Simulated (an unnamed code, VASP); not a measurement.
# BeTe in VASP and in the unnamed code

POSCAR

```
BeTe
1.0
    0.1051982663      2.8206769467      2.8206769467
    2.8206769467      0.1051982663      2.8206769467
    2.8206769467      2.8206769467      0.1051982663
Be Te
1 1
Direct
    0.0023134397      0.0023134397      0.0023134397
    0.2476865603      0.2476865603      0.2476865603
```

The input INCAR.step1:

```
SYSTEM = BeTe
  PREC = Accurate
  ENCUT = 520
  EDIFF = 1E-5
  ISMEAR = 0
  SIGMA = 0.01
  LREAL = .FALSE.
  LASPH = .TRUE.
  NELM = 80
  ALGO = Normal
  ISIF = 2
  LWAVE = .TRUE.
  LCHARG = .FALSE.
  GGA = PE
  NBANDS = 11
```

The input INCAR.step2:

```
SYSTEM = BeTe
  PREC = Accurate
  ENCUT = 520
  EDIFF = 1E-6
  ISMEAR = 0
  SIGMA = 0.01
  LREAL = .FALSE.
  LASPH = .TRUE.
  NELM = 80
  ALGO = Normal
  ISIF = 2
  LWAVE = .FALSE.
  LCHARG = .FALSE.
  GGA = PE
  LHFCALC = .TRUE.
  HFSCREEN = 0.2079
  PRECFOCK = Normal
  ISTART = 1
  NBANDS = 11
```

KPOINTS

```
Automatic mesh
0
G
  6 6 6
  0 0 0
```

Input for the unnamed code:

```yaml
crystal:
  lattice:
    - [0.1051982663, 2.8206769467, 2.8206769467]
    - [2.8206769467, 0.1051982663, 2.8206769467]
    - [2.8206769467, 2.8206769467, 0.1051982663]
  atoms:
    - { symbol: Be, position: [0.0023134397, 0.0023134397, 0.0023134397] }
    - { symbol: Te, position: [0.2476865603, 0.2476865603, 0.2476865603] }
kpoints:
  mp_grid: { grid: [6, 6, 6] }
  band_path:
    path:
      - [0.0, 0.0, 0.0]
      - [-0.5, -0.5, 0.0]
      - [-0.375, -0.375, 0.25]
      - [-0.375, 0.0, 0.375]
      - [0.0, 0.0, 0.5]
      - [-0.5, -0.25, 0.25]
      - [0.0, 0.5, 0.5]
    npoints: 1
hamiltonian:
  xc: hse06
scf:
  occupations: { method: fixed }
  n_extra_bands: 4
output:
  forces: true
  stress: true
  eigenvalues: true
```

Change from the starting cell: epitaxial_111 strain -4.0%.

Alike in both runs: task single point; functional HSE06; k mesh 6 × 6 × 6; no spin polarisation.

```csv
,VASP,unnamed code
version,VASP 6.6.1,unnamed code
potentials or method,"VASP PAW PBE potentials, release 64 (Be, Te)","plane waves, PAW"
plane-wave cutoff (eV),520,420
occupations,"gaussian, width 0.01 eV",fixed
valence electrons in the cell,8,18
```

```tsv
	VASP	unnamed code	unnamed code less VASP
gap on the k mesh at the Fermi level (eV)	2.22	2.24	+0.022
pressure (GPa)	3.5	3.6	+0.13
traceless stress, the component that is largest in VASP (GPa)	-2.25	-2.25	-0.006
```

VASP's potentials hold 8 valence electrons a cell and the unnamed code's 18, so a difference there can come from the potentials and not from the codes. The unnamed code's warnings: stress exchange threshold loose, stress scf threshold loose.

Neither program's run includes spin-orbit coupling.

How long it took:

|  | VASP | unnamed code |
| --- | --- | --- |
| wall time | not given | 30 s |
| run on | 1 core | 2 threads |
| processor | Intel Xeon Platinum 8488C (Sapphire Rapids) | AMD EPYC 7R13 (Zen 3) |
| GPUs | none | 1 NVIDIA H100 GPU |
| launch command | `mpirun -np 1 vasp_std > vasp.out` | not recorded |

Each time is that of a single run on a shared host, so it is rough. A run may also have computed things that aren't shown. The unnamed code was a development build.
